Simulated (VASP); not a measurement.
# Be3Cd (I4/mmm) in VASP: single point with PBE

Aim: the single point of Be3Cd with PBE.

Everything below comes from runs of VASP 6.6.1. Logs are shortened: lines on timing, memory, paths and dates and some standing lists are left out, and cuts for length are marked.

**1. The cell of the first run**

Symmetry: I4/mmm, No. 139, tetragonal system. The conventional cell has a = 3.596 Å, b = 3.596 Å, c = 7.144 Å, α = 90.00°, β = 90.00°, γ = 90.00°. Within 3.3 Å of Be (site symmetry 4/mmm) lie 8 Be at 2.53 Å and 4 Cd at 2.54 Å. Within 3.3 Å of Be (site symmetry -4m2) lie 8 Be at 2.53 to 2.54 Å and 4 Cd at 2.53 Å. Within 3.3 Å of Cd (site symmetry 4/mmm) lie 12 Be at 2.53 to 2.54 Å.

**2. Single point, PBE**

INCAR

```
SYSTEM = Be3Cd
ALGO = Fast
EDIFF = 1E-6
ENCUT = 520
GGA = PE
ISIF = 2
ISMEAR = 0
LASPH = .True.
LCHARG = .False.
LREAL = .False.
LWAVE = .False.
NBANDS = 17
NELM = 80
PREC = Accurate
SIGMA = 0.1
```

KPOINTS

```
k-points
0
Gamma
  18 18 18
  0 0 0
```

POSCAR

```
Be3Cd
1.0
   -1.7979317321      1.7979317321      3.5718392843
    1.7979317321     -1.7979317321      3.5718392843
    1.7979317321      1.7979317321     -3.5718392843
Be Cd
3 1
Direct
    0.5000000000      0.5000000000      0.0000000000
    0.2500000000      0.7500000000      0.5000000000
    0.7500000000      0.2500000000      0.5000000000
    0.0000000000      0.0000000000      0.0000000000
```

Potentials or basis: VASP PAW PBE potentials, release 64 (Be, Cd).

Run with:

```
cat potpaw_PBE.64/Be/POTCAR potpaw_PBE.64/Cd/POTCAR > POTCAR
mpirun -np 1 vasp_std > vasp.out
```

OUTCAR:

```text
SYSTEM = Be3Cd
   EDIFF = 1E-6
   ENCUT = 520
   GGA = PE
   ISIF = 2
   ISMEAR = 0
   LASPH = .True.
   LREAL = .False.
   NELM = 80
   PREC = Accurate

 ion  position               nearest neighbor table
   1  0.500  0.500  0.000-   4 2.54   4 2.54   4 2.54   4 2.54
   2  0.250  0.750  0.500-   4 2.53   4 2.53   4 2.53   4 2.53
   3  0.750  0.250  0.500-   4 2.53   4 2.53   4 2.53   4 2.53
   4  0.000  0.000  0.000-   3 2.53   2 2.53   2 2.53   3 2.53   2 2.53   3 2.53   3 2.53   2 2.53
                             1 2.54   1 2.54   1 2.54   1 2.54

  LATTYP: Found a body centered tetragonal cell.
 ALAT       =     3.5958634642
 C/A-ratio  =     1.9866378798

  Lattice vectors:

 A1 = (  -1.7979317321,   1.7979317321,   3.5718392843)
 A2 = (   1.7979317321,  -1.7979317321,   3.5718392843)
 A3 = (   1.7979317321,   1.7979317321,  -3.5718392843)

Analysis of symmetry for initial positions (statically):
=====================================================================
 Subroutine PRICEL returns:
 Original cell was already a primitive cell.

 Routine SETGRP: Setting up the symmetry group for a
 body centered tetragonal supercell.

 Subroutine GETGRP returns: Found 16 space group operations
 (whereof 16 operations were pure point group operations)
 out of a pool of 16 trial point group operations.

The static configuration has the point symmetry D_4h.

Analysis of symmetry for dynamics (positions and initial velocities):
=====================================================================
 Subroutine PRICEL returns:
 Original cell was already a primitive cell.

 Routine SETGRP: Setting up the symmetry group for a
 body centered tetragonal supercell.

 Subroutine GETGRP returns: Found 16 space group operations
 (whereof 16 operations were pure point group operations)
 out of a pool of 16 trial point group operations.

The dynamic configuration has the point symmetry D_4h.

 Subroutine INISYM returns: Found 16 space group operations
 (whereof 16 operations are pure point group operations),
 and found     1 'primitive' translations

----------------------------------------------------------------------------------------

                                     Primitive cell

  volume of cell :      46.1847

  direct lattice vectors                    reciprocal lattice vectors
    -1.797931732  1.797931732  3.571839284     0.000000000  0.278097322  0.139983902
     1.797931732 -1.797931732  3.571839284     0.278097322  0.000000000  0.139983902
     1.797931732  1.797931732 -3.571839284     0.278097322  0.278097322  0.000000000

  length of vectors
     4.384421615  4.384421615  4.384421615     0.311341634  0.311341634  0.393289005

  position of ions in fractional coordinates (direct lattice)
     0.500000000  0.500000000  0.000000000
     0.250000000  0.750000000  0.500000000
     0.750000000  0.250000000  0.500000000
     0.000000000  0.000000000  0.000000000

  ion indices of the primitive-cell ions
   primitive index   ion index
                 1           1
                 2           2
                 3           3
                 4           4

----------------------------------------------------------------------------------------

 KPOINTS: k-points

Automatic generation of k-mesh.
 Grid dimensions read from file:
 generate k-points for:   18   18   18

 Generating k-lattice:

  Cartesian coordinates                     Fractional coordinates (reciprocal lattice)
     0.000000000  0.015449851  0.007776883     0.055555556  0.000000000  0.000000000
     0.015449851  0.000000000  0.007776883     0.000000000  0.055555556  0.000000000
     0.015449851  0.015449851  0.000000000     0.000000000  0.000000000  0.055555556

  Length of vectors
     0.017296757  0.017296757  0.021849389

  Shift w.r.t. Gamma in fractional coordinates (k-lattice)
     0.000000000  0.000000000  0.000000000

 Subroutine IBZKPT returns following result:
 ===========================================

 Found    480 irreducible k-points:

 Following reciprocal coordinates:
            Coordinates               Weight
  0.000000  0.000000  0.000000      1.000000
  0.055556  0.000000  0.000000      8.000000
  0.111111  0.000000  0.000000      8.000000
  0.166667  0.000000  0.000000      8.000000
  0.222222  0.000000  0.000000      8.000000
  0.277778  0.000000  0.000000      8.000000
[... 16 lines left out ...]
 -0.277778  0.055556 -0.000000     16.000000
 -0.222222  0.055556  0.000000     16.000000
 [... further k-points ...]
   k-points           NKPTS =    480   k-points in BZ     NKDIM =    480   number of bands    NBANDS=     17
   number of dos      NEDOS =    301   number of ions     NIONS =      4
   total plane-waves  NPLWV =  46656
   dimension x,y,z NGX =    36 NGY =   36 NGZ =   36
   dimension x,y,z NGXF=    72 NGYF=   72 NGZF=   72
   ions per type =               3   1
   NGX,Y,Z   is equivalent  to a cutoff of  13.65, 13.65, 13.65 a.u.
   NGXF,Y,Z  is equivalent  to a cutoff of  27.30, 27.30, 27.30 a.u.
 SYSTEM =  Be3Cd
   PREC   = accura    normal or accurate (medium, high low for compatibility)
   ISTART =      0    job   : 0-new  1-cont  2-samecut
   ICHARG =      2    charge: 1-file 2-atom 10-const
   ISPIN  =      1    spin polarized calculation?
   LNONCOLLINEAR =      F non collinear calculations
   LSORBIT =      F    spin-orbit coupling
   LASPH  =      T    aspherical Exc in radial PAW
   ENCUT  =  520.0 eV  38.22 Ry    6.18 a.u.   8.15  8.15  8.15*2*pi/ulx,y,z
   NELM   =     80;   NELMIN=  2; NELMDL= -5     # of ELM steps
   EDIFF  = 0.1E-05   stopping-criterion for ELM
   LREAL  =      F    real-space projection
   EDIFFG = 0.1E-04   stopping-criterion for IOM
   NSW    =      0    number of steps for IOM
   IBRION =     -1    ionic relax: 0-MD 1-quasi-New 2-CG
   NFREE  =      0    steps in history (QN), initial steepest desc. (CG)
   ISIF   =      2    stress and relaxation
   ISYM   =      2    0-nonsym 1-usesym 2-fastsym
   POTIM  = 0.5000    time-step for ionic-motion
   TEBEG  =    0.0;   TEEND  =   0.0 temperature during run
   PSTRESS=    0.0 pullay stress
   NELECT =      18.0000    total number of electrons
   NUPDOWN=      -1.0000    fix difference up-down
   EMIN   =  10.00;   EMAX   =-10.00  energy-range for DOS
   EFERMI =   0.00;   METHOD = LEGACY
   ISMEAR =     0;   SIGMA  =   0.10  broadening in eV -4-tet -1-fermi 0-gaus
   EFERMI_NEDOS =   21; number of points for ismear=-14 and -15
   IALGO  =     68    algorithm
   IMIX   =      4    mixing-type and parameters
     AMIX     =   0.40;   BMIX     =  1.00
     AMIX_MAG =   1.60;   BMIX_MAG =  1.00
  volume/ion in A,a.u.               =      11.55        77.92
  Fermi-wavevector in a.u.,A,eV,Ry     =   1.195821  2.259774 19.456171  1.429988
  Thomas-Fermi vector in A             =   2.331777
   LORBIT       =      0    0 simple, 1 ext, 2 COOP (PROOUT), +10 PAW based schemes
   GGA     = PE    functional components
   LHFCALC =     F    Hartree Fock is set to
   AEXX    =    0.0000 exact exchange contribution
   IVDW    =     0    specifies the selected vdW correction
   LEPSILON=     F    determine dielectric tensor
   LRPA    =     F    only Hartree local field effects (RPA)
 non-spin polarized calculation
 RMM-DIIS sequential band-by-band and
 Gauss-broadening in eV      SIGMA  =   0.10
  energy-cutoff  :      520.00
  volume of cell :       46.18
 maximum number of plane-waves:      1261
 NGX is ok and might be reduce to    36

 number of electron      18.0000000 magnetization

 Free energy of the ion-electron system (eV)
  ---------------------------------------------------
  ext. energy  EPLUGINS =         0.00000000
  ---------------------------------------------------
  free energy    TOTEN  =       -10.13623062 eV

  energy without entropy =      -10.13155549  energy(sigma->0) =      -10.13389306

 E-fermi :   5.6206     XC(G=0): -10.8573

 val. band max:        5.6205225480   @ k =  -0.4444   0.2222   0.0556
 cond. band min:       5.6278681001   @ k =   0.4444   0.3889   0.0000
 fundamental gap:      0.0073455521
 Fermi energy:         5.6206179251

 k-point     1 :       0.0000    0.0000    0.0000
  band No.  band energies     occupation
      1      -5.2380      2.00000
      2      -4.6848      2.00000
      3      -4.4498      2.00000
      4      -4.4359      2.00000
      5      -4.4359      2.00000
      6      -4.1879      2.00000
[... 9 lines left out ...]
     16      12.6379      0.00000
     17      13.2928      0.00000

 k-point     2 :       0.0556    0.0000    0.0000
  band No.  band energies     occupation
      1      -5.1976      2.00000
      2      -4.6771      2.00000
      3      -4.4507      2.00000
      4      -4.4398      2.00000
      5      -4.4318      2.00000
      6      -4.1961      2.00000
[... 9 lines left out ...]
     16      12.7511      0.00000
     17      13.0820      0.00000

 k-point     3 :       0.1111    0.0000    0.0000
  band No.  band energies     occupation
      1      -5.0804      2.00000
      2      -4.6529      2.00000
      3      -4.4748      2.00000
      4      -4.4263      2.00000
      5      -4.4203      2.00000
      6      -4.2192      2.00000
[... 9 lines left out ...]
     16      12.5319      0.00000
     17      12.9548      0.00000

 k-point     4 :       0.1667    0.0000    0.0000
  band No.  band energies     occupation
      1      -4.9107      2.00000
      2      -4.6054      2.00000
      3      -4.5014      2.00000
      4      -4.4035      2.00000
      5      -4.3977      2.00000
      6      -4.2534      2.00000
[... 9 lines left out ...]
     16      11.8955      0.00000
     17      12.9671      0.00000
[... 343 lines left out ...]
      1      -4.7306      2.00000
      2      -4.6265      2.00000
      3      -4.4215      2.00000
      4      -4.3396      2.00000
      5      -4.2606      2.00000
      6      -3.6321      2.00000
[... 9 lines left out ...]
     16      13.4499      0.00000
     17      14.7849      0.00000

 k-point    23 :      -0.2778    0.0556   -0.0000
  band No.  band energies     occupation
      1      -4.7164      2.00000
      2      -4.6130      2.00000
      3      -4.3946      2.00000
      4      -4.3719      2.00000
      5      -4.3016      2.00000
      6      -4.0648      2.00000
[... 9 lines left out ...]
     16      13.2300      0.00000
     17      13.8661      0.00000

 k-point    24 :      -0.2222    0.0556    0.0000
  band No.  band energies     occupation
      1      -4.7638      2.00000
      2      -4.5810      2.00000
      3      -4.4493      2.00000
      4      -4.3977      2.00000
      5      -4.3479      2.00000
      6      -4.2829      2.00000
[... 9 lines left out ...]
     16      12.8638      0.00000
     17      13.2167      0.00000

 [... further k-points ...]
[... 5 lines left out ...]
  --------------------------------------------------------------------------------------
  -------------------------------------------------------------------------------------
  Total        0.1000482      0.1000482      0.0934377      0.0000000      0.0000000      0.0000000
  in kB        3.4707345      3.4707345      3.2414140      0.0000000      0.0000000      0.0000000
  external PRESSURE =       3.3942943 kB  Pullay stress =       0.0000000 kB

 VOLUME and BASIS-vectors are now :
 -----------------------------------------------------------------------------
  energy-cutoff  :      520.00
  volume of cell :       46.18
      direct lattice vectors                 reciprocal lattice vectors
    -1.797931732  1.797931732  3.571839284     0.000000000  0.278097322  0.139983902
     1.797931732 -1.797931732  3.571839284     0.278097322  0.000000000  0.139983902
     1.797931732  1.797931732 -3.571839284     0.278097322  0.278097322  0.000000000

 POSITION                                       TOTAL-FORCE (eV/Angst)
 -----------------------------------------------------------------------------------
      0.00000      0.00000      3.57184         0.000000     -0.000000      0.000000
      1.79793      0.00000      1.78592        -0.000000     -0.000000      0.000000
      0.00000      1.79793      1.78592         0.000000      0.000000     -0.000000
      0.00000      0.00000      0.00000         0.000000     -0.000000      0.000000
 -----------------------------------------------------------------------------------
    total drift:                               -0.000000      0.000000      0.000000

  FREE ENERGIE OF THE ION-ELECTRON SYSTEM (eV)
  ---------------------------------------------------
  free  energy   TOTEN  =       -10.1362306218 eV

  energy  without entropy=      -10.1315554899  energy(sigma->0) =      -10.13389306
```

It took 7.6 min on 1 thread of AMD EPYC 7R13 (Zen 3), shared host; peak memory 0.46 GiB.

What came out:

- Free energy: -10.1362 eV
- Pressure: 0.3 GPa
- Band gap on the k mesh: zero (bands 9 and 10 overlap by 1.71 eV)

Levels at points of the mesh, in eV from the Fermi level:
| k point | band 6 | band 7 | band 8 | band 9 | band 10 | band 11 | band 12 | band 13 |
| --- | --- | --- | --- | --- | --- | --- | --- | --- |
| (0.00, 0.00, 0.00) | -9.81 | -2.08 | 1.17 | 1.17 | 1.28 | 1.28 | 3.25 | 3.32 |
| (0.50, 0.00, 0.00) | -7.29 | -7.29 | -2.22 | -1.62 | 1.88 | 1.99 | 4.60 | 5.84 |
| (0.50, 0.50, 0.00) | -5.49 | -5.13 | -4.18 | -4.17 | -0.54 | -0.05 | 4.20 | 4.49 |
| (0.50, 0.50, 0.50) | -8.06 | -7.82 | -2.17 | -2.17 | 2.89 | 3.34 | 6.06 | 6.84 |
